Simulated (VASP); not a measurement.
Here is a VASP 6.6.1 calculation.

The input INCAR:

```
SYSTEM = Cr
  PREC = Accurate
  ENCUT = 500
  EDIFF = 1E-6
  ISMEAR = -1
  SIGMA = 0.05
  LREAL = .FALSE.
  LASPH = .TRUE.
  NELM = 200
  ALGO = Normal
  ISIF = 2
  LWAVE = .FALSE.
  LCHARG = .FALSE.
  ISPIN = 2
  MAGMOM = -1.14
  LORBIT = 11
  LMAXMIX = 4
  GGA = PE
  NBANDS = 16
  GGA_COMPAT = .FALSE.
```

The input KPOINTS:

```
Automatic mesh
0
G
  12 12 12
  0 0 0
```

The input POSCAR:

```
Cr
1.0
   -1.4844496776      1.4844496776      1.4844496776
    1.4844496776     -1.4844496776      1.4844496776
    1.4844496776      1.4844496776     -1.4844496776
Cr
1
Direct
    0.0000000000      0.0000000000      0.0000000000
```

Potentials or basis: VASP PAW PBE potentials, release 64 (Cr_pv).

Command:

```bash
$ cat potpaw_PBE.64/Cr_pv/POTCAR > POTCAR
$ mpirun -np 1 vasp_std > vasp.out
```

**Question.** Predict the band gap on the k mesh.

**Answer.** Zero (filled and empty bands overlap).

**Question.** Estimate the net moment.

**Answer.** 0.00 μB per cell.

**Question.** What does it give for the pressure?

**Answer.** -25.2 GPa.

Caveat: the cell stands under tension; the moments typed at the start vanished in this run.

The PBE single point behind this took 19 s on one MPI rank of AMD EPYC 7R13 (Zen 3). The host was shared, so the time is rough.
